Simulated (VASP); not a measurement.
Write the native input for VASP 6.6.1 that does the following.

| Property | Result |
| --- | --- |
| Task | single point |
| Functional | r2SCAN |
| Potentials or basis | VASP PAW PBE potentials, release 64 (B_h, N_h) |
| Cutoff | 1460 eV |
| k mesh | 12 × 12 × 12 |
| Occupations | gaussian, width 0.05 eV |
| Spin | no spin polarisation |
| Dipole correction | no |
| Further INCAR settings | ALGO = Normal; EDIFF = 1e-06; NBANDS = 11 |

BN:

```
CELL_PARAMETERS angstrom
0.00000 1.83784 1.76433
1.83784 0.00000 1.76433
1.83784 1.83784 0.00000
ATOMIC_POSITIONS crystal
B 0.00000 0.00000 0.00000
N 0.75000 0.75000 0.75000
```

This cell differs from its parent crystal: ratio of the length along z to the lengths across it x 0.96, volume and fractional coordinates fixed.

One way to write it, as run:

POSCAR

```
BN
1.0
    0.0000000000      1.8378397167      1.7643261280
    1.8378397167      0.0000000000      1.7643261280
    1.8378397167      1.8378397167      0.0000000000
B N
1 1
Direct
    0.0000000000      0.0000000000      0.0000000000
    0.7500000000      0.7500000000      0.7500000000
```

INCAR.step1

```
PREC = Accurate
ENCUT = 1460
ISMEAR = 0
SIGMA = 0.05
LREAL = False
LASPH = True
NELM = 120
NBANDS = 11
GGA = PE
ALGO = Normal
EDIFF = 1E-5
LWAVE = True
LCHARG = False
GGA_COMPAT = False
```

INCAR.step2

```
PREC = Accurate
ENCUT = 1460
EDIFF = 1E-6
ISMEAR = 0
SIGMA = 0.05
LREAL = False
LASPH = True
NELM = 120
ALGO = Normal
ISIF = 2
LWAVE = False
LCHARG = True
METAGGA = R2SCAN
LMIXTAU = True
LELF = True
LVHAR = True
NBANDS = 11
ISTART = 1
GGA_COMPAT = False
```

KPOINTS

```
regular mesh
0
Gamma
  12 12 12
```

Potentials or basis: VASP PAW PBE potentials, release 64 (B_h, N_h).

Launch:

```sh
$ cat potpaw_PBE.64/B_h/POTCAR potpaw_PBE.64/N_h/POTCAR > POTCAR
$ cp INCAR.step1 INCAR
$ mpirun -np 1 vasp_std > vasp.out
$ cp INCAR.step2 INCAR
$ mpirun -np 1 vasp_std > vasp.out
```

It gave:

| Quantity | Value |
| --- | --- |
| Pressure | -5.6 GPa |
| Band gap on the k mesh | 4.27 eV (least direct gap 9.07 eV) |

Caveat: the stress differs along the axes, from -14 to 11 GPa; the PAW data sets were made with another functional, which shifts forces and pressure a little.

It took 9.4 min on 1 thread of AMD EPYC 7571, on a shared host, peak memory 0.21 GiB.
